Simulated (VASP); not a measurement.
# Sc2TiN3 (Immm) in VASP: single point with PBE

Aim: the single point of Sc2TiN3 with PBE.

Everything below comes from runs of VASP 6.6.1. Logs are shortened: lines on timing, memory, paths and dates and some standing lists are left out, and cuts for length are marked.

**1. The cell of the first run**

The structure is orthorhombic, space group Immm (No. 71). Conventional cell: a = 3.111 Å, b = 4.419 Å, c = 9.376 Å, α = 90.00°, β = 90.00°, γ = 90.00°. Sc (site symmetry mm2) has 6 N at 2.21 to 2.25 Å within 2.9 Å. Within 2.8 Å of Ti (site symmetry mmm) lie 6 N at 2.15 to 2.21 Å. Within 2.8 Å of N (site symmetry mm2) lie 2 Ti at 2.15 Å and 4 Sc at 2.21 to 2.25 Å. N (site symmetry mmm) has 4 Sc at 2.21 Å and 2 Ti at 2.21 Å within 2.9 Å.

**2. Single point, PBE, collinear spin**

Contents of INCAR:

```
SYSTEM = Sc2TiN3
  ALGO = Normal
  EDIFF = 1E-6
  ENCUT = 600
  GGA = PE
  GGA_COMPAT = .FALSE.
  ISIF = 2
  ISMEAR = 0
  ISPIN = 2
  LASPH = .TRUE.
  LCHARG = .FALSE.
  LMAXMIX = 4
  LORBIT = 11
  LREAL = .FALSE.
  LWAVE = .FALSE.
  MAGMOM = 0 0 1 0 0 0
  NBANDS = 38
  NELM = 200
  PREC = Accurate
  SIGMA = 0.1
```

Contents of KPOINTS:

```
k-points
0
G
  6 6 6
  0 0 0
```

Contents of POSCAR:

```
Sc2TiN3
1.0
   -1.5555091655      2.2096653071      4.6882096861
    1.5555091655     -2.2096653071      4.6882096861
    1.5555091655      2.2096653071     -4.6882096861
Sc Ti N
2 1 3
Direct
    0.6671278948      0.6671278948      0.0000000000
    0.3328721052      0.3328721052      0.0000000000
    0.0000000000      0.0000000000      0.0000000000
    0.8411942245      0.3411942245      0.5000000000
    0.1588057755      0.6588057755      0.5000000000
    0.5000000000      0.0000000000      0.5000000000
```

Potentials or basis: VASP PAW PBE potentials, release 64 (Sc_sv, Ti_sv, N).

Command:

```
cat potpaw_PBE.64/Sc_sv/POTCAR potpaw_PBE.64/Ti_sv/POTCAR potpaw_PBE.64/N/POTCAR > POTCAR
mpirun -np 1 vasp_std > vasp.out
```

OUTCAR:

```text
SYSTEM = Sc2TiN3
   EDIFF = 1E-6
   ENCUT = 600
   GGA = PE
   ISIF = 2
   ISMEAR = 0
   ISPIN = 2
   LASPH = .TRUE.
   LORBIT = 11
   LREAL = .FALSE.
   NELM = 200
   PREC = Accurate

 ion  position               nearest neighbor table
   1  0.667  0.667  0.000-   6 2.21   6 2.21   5 2.21   5 2.21   4 2.25   4 2.25   2 3.12   2 3.12
                             2 3.12   2 3.12   3 3.12   3 3.12   3 3.12   3 3.12   3 3.12   2 3.13
   2  0.333  0.333  0.000-   6 2.21   6 2.21   4 2.21   4 2.21   5 2.25   5 2.25   1 3.12   1 3.12
                             1 3.12   1 3.12   3 3.12   3 3.12   3 3.12   3 3.12   3 3.12   1 3.13
   3  0.000  0.000  0.000-   5 2.15   4 2.15   5 2.15   4 2.15   6 2.21   6 2.21   2 3.12   1 3.12
                             2 3.12   1 3.12   1 3.12   2 3.12   1 3.12   2 3.12   1 3.12   2 3.12
   4  0.841  0.341  0.500-   3 2.15   3 2.15   2 2.21   2 2.21   1 2.25   1 2.25
   5  0.159  0.659  0.500-   3 2.15   3 2.15   1 2.21   1 2.21   2 2.25   2 2.25
   6  0.500  0.000  0.500-   2 2.21   1 2.21   1 2.21   2 2.21   3 2.21   3 2.21

  LATTYP: Found a body centered orthorhombic cell.
 ALAT       =     3.1110183310
 B/A-ratio  =     1.4205414896
 C/A-ratio  =     3.0139389661

  Lattice vectors:

 A1 = (  -1.5555091655,   2.2096653071,   4.6882096861)
 A2 = (   1.5555091655,  -2.2096653071,   4.6882096861)
 A3 = (   1.5555091655,   2.2096653071,  -4.6882096861)

Analysis of symmetry for initial positions (statically):
=====================================================================
 Subroutine PRICEL returns:
 Original cell was already a primitive cell.

 Routine SETGRP: Setting up the symmetry group for a
 body centered orthorhombic supercell.

 Subroutine GETGRP returns: Found  8 space group operations
 (whereof  8 operations were pure point group operations)
 out of a pool of  8 trial point group operations.

The static configuration has the point symmetry D_2h.

Analysis of symmetry for dynamics (positions and initial velocities):
=====================================================================
 Subroutine PRICEL returns:
 Original cell was already a primitive cell.

 Routine SETGRP: Setting up the symmetry group for a
 body centered orthorhombic supercell.

 Subroutine GETGRP returns: Found  8 space group operations
 (whereof  8 operations were pure point group operations)
 out of a pool of  8 trial point group operations.

The dynamic configuration has the point symmetry D_2h.

Analysis of structural, dynamic, and magnetic symmetry:
=====================================================================
 Subroutine PRICEL returns:
 Original cell was already a primitive cell.

 Routine SETGRP: Setting up the symmetry group for a
 body centered orthorhombic supercell.

 Subroutine GETGRP returns: Found  8 space group operations
 (whereof  8 operations were pure point group operations)
[... 157 lines left out ...]
  free energy    TOTEN  =       -56.45944995 eV

  energy without entropy =      -56.45473500  energy(sigma->0) =      -56.45709248

 E-fermi :   8.0177     XC(G=0): -12.2800

 val. band max:        7.9716320934   @ k =   0.5000   0.0000   0.0000
 cond. band min:       8.0583362543   @ k =   0.3333  -0.0000   0.0000
 fundamental gap:      0.0867041609
 Fermi energy:         8.0176697064

 spin component 1

 k-point     1 :       0.0000    0.0000    0.0000
  band No.  band energies     occupation
      1     -49.8969      1.00000
      2     -41.0403      1.00000
      3     -40.9394      1.00000
      4     -26.1595      1.00000
      5     -26.1412      1.00000
      6     -26.0473      1.00000
[... 925 lines left out ...]
     35      12.6693      0.00000
     36      13.7755      0.00000

 [... further k-points ...]

 spin component 2

 k-point     1 :       0.0000    0.0000    0.0000
  band No.  band energies     occupation
      1     -49.8971      1.00000
      2     -41.0403      1.00000
      3     -40.9394      1.00000
      4     -26.1595      1.00000
      5     -26.1413      1.00000
      6     -26.0474      1.00000
[... 925 lines left out ...]
     35      12.6693      0.00000
     36      13.7755      0.00000

 [... further k-points ...]

 [bands above 36 left out]

------------------------ aborting loop because EDIFF is reached ----------------------------------------

  FORCE on cell =-STRESS in cart. coord.  units (eV):
  Direction    XX          YY          ZZ          XY          YZ          ZX
  --------------------------------------------------------------------------------------
  -------------------------------------------------------------------------------------
  Total        0.1192906      0.1552583      0.0902420     -0.0000000      0.0000000      0.0000000
  in kB        2.9651787      3.8592183      2.2431235     -0.0000000      0.0000000      0.0000000
  external PRESSURE =       3.0225068 kB  Pullay stress =       0.0000000 kB

 VOLUME and BASIS-vectors are now :
 -----------------------------------------------------------------------------
  energy-cutoff  :      600.00
  volume of cell :       64.46
      direct lattice vectors                 reciprocal lattice vectors
    -1.555509165  2.209665307  4.688209686     0.000000000  0.226278613  0.106650520
     1.555509165 -2.209665307  4.688209686     0.321438157  0.000000000  0.106650520
     1.555509165  2.209665307 -4.688209686     0.321438157  0.226278613  0.000000000

 POSITION                                       TOTAL-FORCE (eV/Angst)
 -----------------------------------------------------------------------------------
      0.00000      0.00000      6.25527        -0.000000     -0.000000     -0.099748
      0.00000      0.00000      3.12115         0.000000      0.000000      0.099748
      0.00000      0.00000      0.00000         0.000000     -0.000000     -0.000000
      0.00000      2.20967      3.19918        -0.000000      0.000000      0.022848
      1.55551      0.00000      1.48903         0.000000     -0.000000     -0.022848
      0.00000      2.20967      0.00000         0.000000     -0.000000      0.000000
 -----------------------------------------------------------------------------------
    total drift:                                0.000000      0.000000     -0.000000

  FREE ENERGIE OF THE ION-ELECTRON SYSTEM (eV)
  ---------------------------------------------------
  free  energy   TOTEN  =       -56.4594499501 eV

  energy  without entropy=      -56.4547350048  energy(sigma->0) =      -56.45709248

 total charge

# of ion       s       p       d       tot
------------------------------------------
    1        2.210   6.268   1.221   9.698
    2        2.210   6.268   1.221   9.698
    3        2.179   6.207   1.828  10.215
    4        1.245   2.463   0.000   3.708
    5        1.245   2.463   0.000   3.708
    6        1.244   2.461   0.000   3.705
--------------------------------------------------
tot         10.332  26.130   4.270  40.732

 magnetization (x)

# of ion       s       p       d       tot
------------------------------------------
    1       -0.000  -0.000   0.000   0.000
    2       -0.000  -0.000   0.000   0.000
    3        0.000   0.000   0.000   0.000
    4       -0.000  -0.000   0.000  -0.000
    5       -0.000  -0.000   0.000  -0.000
    6       -0.000  -0.000   0.000  -0.000
--------------------------------------------------
tot         -0.000  -0.000   0.000  -0.000
```

OSZICAR:

```text
N       E                     dE             d eps       ncg     rms          rms(c)
DAV:   1     0.754709048726E+03    0.75471E+03   -0.24489E+04  7032   0.169E+03
DAV:   2     0.322909506951E+02   -0.72242E+03   -0.69353E+03  7000   0.555E+02
DAV:   3    -0.645334867407E+02   -0.96824E+02   -0.91841E+02 10828   0.193E+02
DAV:   4    -0.712538092860E+02   -0.67203E+01   -0.66694E+01 12364   0.549E+01
DAV:   5    -0.714233107585E+02   -0.16950E+00   -0.16922E+00 11028   0.790E+00    0.292E+01
DAV:   6    -0.578482252188E+02    0.13575E+02   -0.68147E+01 11452   0.600E+01    0.144E+01
DAV:   7    -0.571787927032E+02    0.66943E+00   -0.15991E+01  9486   0.326E+01    0.104E+01
DAV:   8    -0.566233858787E+02    0.55541E+00   -0.29760E+00 10732   0.119E+01    0.624E+00
DAV:   9    -0.567252008080E+02   -0.10181E+00   -0.18816E+00 11450   0.111E+01    0.459E+00
DAV:  10    -0.564604412823E+02    0.26476E+00   -0.55787E-01  9828   0.635E+00    0.109E+00
DAV:  11    -0.564597747035E+02    0.66658E-03   -0.56120E-02 11358   0.152E+00    0.411E-01
DAV:  12    -0.564596752763E+02    0.99427E-04   -0.38358E-03 11330   0.393E-01    0.194E-01
DAV:  13    -0.564594656488E+02    0.20963E-03   -0.43680E-04 12286   0.169E-01    0.797E-02
DAV:  14    -0.564594663664E+02   -0.71761E-06   -0.31670E-04 11828   0.127E-01    0.376E-02
DAV:  15    -0.564594566749E+02    0.96916E-05   -0.36580E-05 11170   0.401E-02    0.196E-02
DAV:  16    -0.564594509232E+02    0.57516E-05   -0.19768E-05 10990   0.234E-02    0.924E-03
DAV:  17    -0.564594499501E+02    0.97317E-06   -0.24255E-06  7380   0.107E-02
   1 F= -.56459450E+02 E0= -.56457092E+02  d E =-.471495E-02  mag=     0.0000
```

stdout:

```text
POSCAR found type information on POSCAR ScTiN
 POSCAR found :  3 types and       6 ions
 scaLAPACK will be used
 LDA part: xc-table for (Slater+PW92), standard interpolation
 POSCAR, INCAR and KPOINTS ok, starting setup
 FFT: planning ... GRIDC
 FFT: planning ... GRID_SOFT
 FFT: planning ... GRID
 WAVECAR not read
 entering main loop
```

Run time: 11 min. Hardware: 1 thread of Oxide Virtual Turin-like, shared host; peak memory 0.51 GiB.

What came out:

- Free energy: -56.4594 eV
- Pressure: 0.3 GPa
- Largest force: 0.100 eV/Å
- Net moment: 0.00 μB per cell
- Valence electrons inside the program's atomic spheres: Sc 9.70; Ti 10.21; N 3.71

Forces in eV/Å, atoms in the order of the input:
```
Sc   0.000  0.000 -0.100
Sc   0.000  0.000  0.100
Ti   0.000  0.000  0.000
N    0.000  0.000  0.023
N    0.000  0.000 -0.023
N    0.000  0.000  0.000
```
